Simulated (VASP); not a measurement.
# TaSnO in VASP: a series of runs, part 2 of 2

VASP 6.6.1.

## (5) Single point, PBE

File INCAR:

```
SYSTEM = TaSnO
PREC = Accurate
ENCUT = 520
EDIFF = 1E-6
ISMEAR = 0
SIGMA = 0.1
LREAL = .False.
LASPH = .True.
NELM = 80
ALGO = Normal
ISIF = 2
LWAVE = .False.
LCHARG = .True.
GGA = PE
LELF = .True.
LVHAR = .True.
NBANDS = 40
```

File KPOINTS:

```
regular mesh
0
Gamma
  8 8 4
  0 0 0
```

File POSCAR:

```
TaSnO
1.0
    4.0419560900      0.0000000000      0.0000000000
    0.0000000000      4.0419560900      0.0000000000
    0.0000000000      0.0000000000      7.7520360040
Ta Sn O
2 2 2
Direct
    0.0000000000      0.0000000000      0.7490111774
    0.0000000000      0.0000000000      0.2509888226
    0.5000000000      0.5000000000      0.8150281778
    0.5000000000      0.5000000000      0.1849718222
    0.0000000000      0.0000000000      0.0000000000
    0.0000000000      0.0000000000      0.5000000000
```

Potentials or basis: VASP PAW PBE potentials, release 64 (Ta_pv, Sn_d, O).

Started as:

```sh
$ cat potpaw_PBE.64/Ta_pv/POTCAR potpaw_PBE.64/Sn_d/POTCAR potpaw_PBE.64/O/POTCAR > POTCAR
$ mpirun -np 1 vasp_std > vasp.out
```

OUTCAR:

```text
SYSTEM = TaSnO
   PREC = Accurate
   ENCUT = 520
   EDIFF = 1E-6
   ISMEAR = 0
   LREAL = .False.
   LASPH = .True.
   NELM = 80
   ISIF = 2
   GGA = PE

 ion  position               nearest neighbor table
   1  0.000  0.000  0.749-   6 1.93   5 1.95   3 2.90   3 2.90   3 2.90   3 2.90
   2  0.000  0.000  0.251-   6 1.93   5 1.95   4 2.90   4 2.90   4 2.90   4 2.90
   3  0.500  0.500  0.815-   4 2.87   1 2.90   1 2.90   1 2.90   1 2.90
   4  0.500  0.500  0.185-   3 2.87   2 2.90   2 2.90   2 2.90   2 2.90
   5  0.000  0.000  0.000-   1 1.95   2 1.95
   6  0.000  0.000  0.500-   1 1.93   2 1.93

  LATTYP: Found a simple tetragonal cell.
 ALAT       =     4.0419560900
 C/A-ratio  =     1.9178921867

  Lattice vectors:

 A1 = (   4.0419560900,   0.0000000000,   0.0000000000)
 A2 = (   0.0000000000,   4.0419560900,   0.0000000000)
 A3 = (   0.0000000000,   0.0000000000,   7.7520360040)

Analysis of symmetry for initial positions (statically):
=====================================================================
 Subroutine PRICEL returns:
 Original cell was already a primitive cell.

 Routine SETGRP: Setting up the symmetry group for a
 simple tetragonal supercell.

 Subroutine GETGRP returns: Found 16 space group operations
 (whereof 16 operations were pure point group operations)
 out of a pool of 16 trial point group operations.

The static configuration has the point symmetry D_4h.

Analysis of symmetry for dynamics (positions and initial velocities):
=====================================================================
 Subroutine PRICEL returns:
 Original cell was already a primitive cell.

 Routine SETGRP: Setting up the symmetry group for a
 simple tetragonal supercell.

 Subroutine GETGRP returns: Found 16 space group operations
 (whereof 16 operations were pure point group operations)
 out of a pool of 16 trial point group operations.

The dynamic configuration has the point symmetry D_4h.

 Subroutine INISYM returns: Found 16 space group operations
 (whereof 16 operations are pure point group operations),
 and found     1 'primitive' translations

----------------------------------------------------------------------------------------

                                     Primitive cell

  volume of cell :     126.6482

  direct lattice vectors                    reciprocal lattice vectors
     4.041956090  0.000000000  0.000000000     0.247404964  0.000000000  0.000000000
     0.000000000  4.041956090  0.000000000     0.000000000  0.247404964  0.000000000
     0.000000000  0.000000000  7.752036004     0.000000000  0.000000000  0.128998369

  length of vectors
     4.041956090  4.041956090  7.752036004     0.247404964  0.247404964  0.128998369

  position of ions in fractional coordinates (direct lattice)
     0.000000000  0.000000000  0.749011177
     0.000000000  0.000000000  0.250988823
     0.500000000  0.500000000  0.815028178
     0.500000000  0.500000000  0.184971822
     0.000000000  0.000000000  0.000000000
[... 33 lines left out ...]
 ===========================================

 Found     45 irreducible k-points:

 Following reciprocal coordinates:
            Coordinates               Weight
  0.000000  0.000000  0.000000      1.000000
  0.125000  0.000000  0.000000      4.000000
  0.250000  0.000000  0.000000      4.000000
  0.375000  0.000000  0.000000      4.000000
  0.500000  0.000000  0.000000      2.000000
  0.125000  0.125000  0.000000      4.000000
[... 16 lines left out ...]
  0.375000  0.125000  0.250000     16.000000
  0.500000  0.125000  0.250000      8.000000
 [... further k-points ...]
   k-points           NKPTS =     45   k-points in BZ     NKDIM =     45   number of bands    NBANDS=     40
   number of dos      NEDOS =    301   number of ions     NIONS =      6
   total plane-waves  NPLWV =  54000
   dimension x,y,z NGX =    30 NGY =   30 NGZ =   60
   dimension x,y,z NGXF=    60 NGYF=   60 NGZF=  120
   ions per type =               2   2   2
   NGX,Y,Z   is equivalent  to a cutoff of  12.34, 12.34, 12.87 a.u.
   NGXF,Y,Z  is equivalent  to a cutoff of  24.68, 24.68, 25.73 a.u.
 SYSTEM =  TaSnO
   PREC   = accura    normal or accurate (medium, high low for compatibility)
   ISTART =      0    job   : 0-new  1-cont  2-samecut
   ICHARG =      2    charge: 1-file 2-atom 10-const
   ISPIN  =      1    spin polarized calculation?
   LNONCOLLINEAR =      F non collinear calculations
   LSORBIT =      F    spin-orbit coupling
   LASPH  =      T    aspherical Exc in radial PAW
   ENCUT  =  520.0 eV  38.22 Ry    6.18 a.u.   7.52  7.52 14.41*2*pi/ulx,y,z
   NELM   =     80;   NELMIN=  2; NELMDL= -5     # of ELM steps
   EDIFF  = 0.1E-05   stopping-criterion for ELM
   LREAL  =      F    real-space projection
   EDIFFG = 0.1E-04   stopping-criterion for IOM
   NSW    =      0    number of steps for IOM
   IBRION =     -1    ionic relax: 0-MD 1-quasi-New 2-CG
   NFREE  =      0    steps in history (QN), initial steepest desc. (CG)
   ISIF   =      2    stress and relaxation
   ISYM   =      2    0-nonsym 1-usesym 2-fastsym
   POTIM  = 0.5000    time-step for ionic-motion
   TEBEG  =    0.0;   TEEND  =   0.0 temperature during run
   PSTRESS=    0.0 pullay stress
   NELECT =      62.0000    total number of electrons
   NUPDOWN=      -1.0000    fix difference up-down
   EMIN   =  10.00;   EMAX   =-10.00  energy-range for DOS
   EFERMI =   0.00;   METHOD = LEGACY
   ISMEAR =     0;   SIGMA  =   0.10  broadening in eV -4-tet -1-fermi 0-gaus
   EFERMI_NEDOS =   21; number of points for ismear=-14 and -15
   IALGO  =     38    algorithm
   IMIX   =      4    mixing-type and parameters
     AMIX     =   0.40;   BMIX     =  1.00
     AMIX_MAG =   1.60;   BMIX_MAG =  1.00
  volume/ion in A,a.u.               =      21.11       142.44
  Fermi-wavevector in a.u.,A,eV,Ry     =   1.290246  2.438211 22.650079  1.664734
  Thomas-Fermi vector in A             =   2.422089
   LORBIT       =      0    0 simple, 1 ext, 2 COOP (PROOUT), +10 PAW based schemes
   GGA     = PE    functional components
   LHFCALC =     F    Hartree Fock is set to
   AEXX    =    0.0000 exact exchange contribution
   IVDW    =     0    specifies the selected vdW correction
   LEPSILON=     F    determine dielectric tensor
   LRPA    =     F    only Hartree local field effects (RPA)
 non-spin polarized calculation
 Gauss-broadening in eV      SIGMA  =   0.10
  energy-cutoff  :      520.00
  volume of cell :      126.65
 maximum number of plane-waves:      3444
   NGX = 15   NGY = 15   NGZ = 29

 number of electron      62.0000016 magnetization

 Free energy of the ion-electron system (eV)
  ---------------------------------------------------
  ext. energy  EPLUGINS =         0.00000000
  ---------------------------------------------------
  free energy    TOTEN  =       -46.68831472 eV

  energy without entropy =      -46.68095553  energy(sigma->0) =      -46.68463513

 E-fermi :   4.8309     XC(G=0): -10.1117

 val. band max:        4.8255617505   @ k =   0.3750   0.1250   0.0000
 cond. band min:       4.9361117119   @ k =   0.2500   0.0000   0.0000
 fundamental gap:      0.1105499614
 Fermi energy:         4.8309034128

 k-point     1 :       0.0000    0.0000    0.0000
  band No.  band energies     occupation
      1     -31.0562      2.00000
      2     -30.9159      2.00000
      3     -30.4999      2.00000
      4     -30.4999      2.00000
      5     -30.4944      2.00000
      6     -30.4944      2.00000
[... 1021 lines left out ...]
     39       9.9696      0.00000
     40      10.2774      0.00000

 [... further k-points ...]

------------------------ aborting loop because EDIFF is reached ----------------------------------------

  FORCE on cell =-STRESS in cart. coord.  units (eV):
  Direction    XX          YY          ZZ          XY          YZ          ZX
  --------------------------------------------------------------------------------------
  -------------------------------------------------------------------------------------
  Total       -0.0632598     -0.0632598      0.5495292      0.0000000      0.0000000      0.0000000
  in kB       -0.8002754     -0.8002754      6.9518826      0.0000000      0.0000000      0.0000000
  external PRESSURE =       1.7837773 kB  Pullay stress =       0.0000000 kB

 VOLUME and BASIS-vectors are now :
 -----------------------------------------------------------------------------
  energy-cutoff  :      520.00
  volume of cell :      126.65
      direct lattice vectors                 reciprocal lattice vectors
     4.041956090  0.000000000  0.000000000     0.247404964  0.000000000  0.000000000
     0.000000000  4.041956090  0.000000000     0.000000000  0.247404964  0.000000000
     0.000000000  0.000000000  7.752036004     0.000000000  0.000000000  0.128998369

 POSITION                                       TOTAL-FORCE (eV/Angst)
 -----------------------------------------------------------------------------------
      0.00000      0.00000      5.80636         0.000000      0.000000      0.002796
      0.00000      0.00000      1.94567         0.000000      0.000000     -0.002796
      2.02098      2.02098      6.31813         0.000000     -0.000000      0.005803
      2.02098      2.02098      1.43391        -0.000000      0.000000     -0.005803
      0.00000      0.00000      0.00000         0.000000      0.000000      0.000000
      0.00000      0.00000      3.87602         0.000000      0.000000      0.000000
 -----------------------------------------------------------------------------------
    total drift:                                0.000000      0.000000     -0.000000

  FREE ENERGIE OF THE ION-ELECTRON SYSTEM (eV)
  ---------------------------------------------------
  free  energy   TOTEN  =       -46.6883147215 eV

  energy  without entropy=      -46.6809555336  energy(sigma->0) =      -46.68463513
```

Wall time 4.3 min (1 thread of Intel Xeon Platinum 8375C at 2.90GHz (Ice Lake), shared host); peak memory 0.35 GiB.

What came out:

| Quantity | Value |
| --- | --- |
| Free energy | -46.6883 eV |
| Pressure | 0.2 GPa |
| Largest force | 0.006 eV/Å |
| Band gap on the k mesh | zero (bands 31 and 32 overlap by 0.80 eV) |

Forces on the atoms (eV/Å):
```
Ta   0.000  0.000  0.003
Ta   0.000  0.000 -0.003
Sn   0.000  0.000  0.006
Sn   0.000  0.000 -0.006
O    0.000  0.000  0.000
O    0.000  0.000  0.000
```

Levels at points of the mesh, in eV from the Fermi level:
```
           k point  band 28  band 29  band 30  band 31  band 32  band 33  band 34  band 35
(0.00, 0.00, 0.00)    -1.21    -0.90     0.51     0.51     0.53     0.64     1.82     1.82
(0.50, 0.00, 0.00)    -3.42    -1.82    -1.39    -0.19    -0.18     0.82     1.09     1.25
(0.50, 0.50, 0.00)    -1.20    -1.06    -0.46    -0.46     0.57     0.57     0.85     1.19
(0.00, 0.00, 0.50)    -1.09    -1.02     0.58     0.59     1.29     1.29     1.63     1.86
(0.50, 0.00, 0.50)    -3.75    -1.76    -1.46    -0.15     1.15     1.19     1.26     2.19
(0.50, 0.50, 0.50)    -1.25    -0.68    -0.68    -0.67     1.03     1.04     1.60     1.61
```

Caveat: spin-orbit coupling is left out, which moves the levels of the heavy elements.

## (6) Overview

| cell | k mesh | smearing | gap on the mesh (eV) | pressure (GPa) |
| --- | --- | --- | --- | --- |
| a = 4.071, b = 4.071, c = 3.853 Å, 3 atoms, atomic positions A | 6 × 6 × 5 | gaussian 0.2 eV | none | -0.1 |
| a = 4.062, b = 4.062, c = 7.716 Å, 6 atoms, atomic positions B | 6 × 6 × 4 | gaussian 0.2 eV | none | 0.1 |
| a = 4.062, b = 4.062, c = 3.858 Å, 3 atoms, atomic positions A | 10 × 10 × 10 | gaussian 0.1 eV | none | 0.2 |
| a = 4.042, b = 4.042, c = 7.752 Å, 6 atoms, atomic positions C | 8 × 8 × 4 | gaussian 0.1 eV | none | 0.2 |

Alike in all rows: task single point; level PBE; potentials or basis VASP PAW PBE potentials, release 64 (Ta_pv, Sn_d, O); no spin polarisation; cutoff (eV) 520.

Caveats: spin-orbit coupling is left out, which moves the levels of the heavy elements.

Absolute energies hang on the potentials; compare differences alone.

The gap in the log of VASP goes by the Fermi energy; the results here count the filled bands.